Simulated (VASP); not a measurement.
TiSi12N16 (a cell with a defect): single point with PBE

System: TiSi12N16 (a cell with a defect).

```
CELL_PARAMETERS angstrom
7.66339 0.00000 0.00000
-3.83169 6.63669 0.00000
0.00000 0.00000 5.85228
ATOMIC_POSITIONS crystal
Si 0.22764 0.82482 0.37434
Si 0.40829 0.23147 0.13056
Si 0.82132 0.58824 0.12716
Si 0.17729 0.41566 0.37749
Si 0.59313 0.76638 0.37472
Si 0.77168 0.17437 0.12933
Si 0.23268 0.81893 0.87612
Si 0.39650 0.22781 0.62324
Si 0.82159 0.58530 0.62430
Si 0.15882 0.38603 0.88503
Si 0.58749 0.75984 0.87830
Si 0.76761 0.17136 0.62424
N 0.33633 0.67372 0.37648
N 0.66495 0.32781 0.12815
N 0.96526 0.66917 0.37524
N 0.29345 0.96781 0.12559
N 0.66042 0.68853 0.12813
N 0.33377 0.30877 0.37236
N 0.02717 0.35363 0.14039
N 0.70348 0.02725 0.37525
N 0.32805 0.65597 0.87388
N 0.66038 0.32542 0.62616
N 0.96560 0.67174 0.87699
N 0.28995 0.96491 0.62730
N 0.67431 0.70211 0.62692
N 0.33122 0.29533 0.88122
N 0.02893 0.33495 0.62218
N 0.71395 0.02719 0.87799
Ti 0.02498 0.01162 0.79828
```

| Property | Result |
| --- | --- |
| Program | VASP 6.6.1 |
| Task | single point |
| Functional | PBE |
| Potentials or basis | VASP PAW PBE potentials, release 64 (Si, N, Ti_sv) |
| Cutoff | 520 eV |
| k mesh | 1 × 1 × 1, shifted |
| Occupations | fermi-dirac, width 0.01 eV |
| Spin | no spin polarisation |
| Dipole correction | no |
| Mended | yes |
| Further INCAR settings | LREAL = Auto; ALGO = Normal; EDIFF = 1e-06; NBANDS = 90; ISYM = -1 |

| Item | Value |
| --- | --- |
| Pressure | 3.2 GPa |
| Largest force | 2.324 eV/Å |

Forces on the atoms (eV/Å):
```
Si   0.106 -0.017  0.049
Si   0.067 -0.018  0.004
Si  -0.040 -0.022  0.015
Si   0.107 -0.089  0.043
Si  -0.042  0.006  0.042
Si  -0.044 -0.017  0.049
Si  -0.203  0.166  0.108
Si  -0.168 -0.064  0.097
Si  -0.032  0.062  0.090
Si   0.212  0.243  0.208
Si   0.017  0.061  0.151
Si  -0.048 -0.074  0.068
N   -0.005 -0.086  0.073
N    0.063  0.019  0.013
N    0.043 -0.011  0.035
N    0.122  0.036  0.277
N   -0.025 -0.059  0.151
N    0.041  0.003 -0.058
N    0.118 -0.186  0.056
N    0.113  0.012  0.034
N   -0.073  0.104  0.064
N    0.005  0.028  0.023
N   -0.011  0.135  0.089
N    0.038 -0.035 -0.055
N    0.103  0.281  0.093
N    0.125  0.113  0.149
N    0.419 -0.550  0.214
N   -0.239  0.003  0.110
Ti  -0.770 -0.046 -2.193
```

Stress tensor (GPa, compression positive):
```
 1.47  0.85 -0.67
 0.85  0.93 -0.33
-0.67 -0.33  7.19
```

Levels at points of the mesh, in eV from the Fermi level:
| k point | band 68 | band 69 | band 70 | band 71 | band 72 | band 73 |
| --- | --- | --- | --- | --- | --- | --- |
| (0.25, 0.25, 0.25) | -4.29 | -0.44 | -0.15 | 0.15 | 0.87 | 0.97 |

Wall time 52 s on 1 thread of Intel(R) Xeon(R) 6975P-C (Granite Rapids) (shared host), peak memory 0.4 GiB.
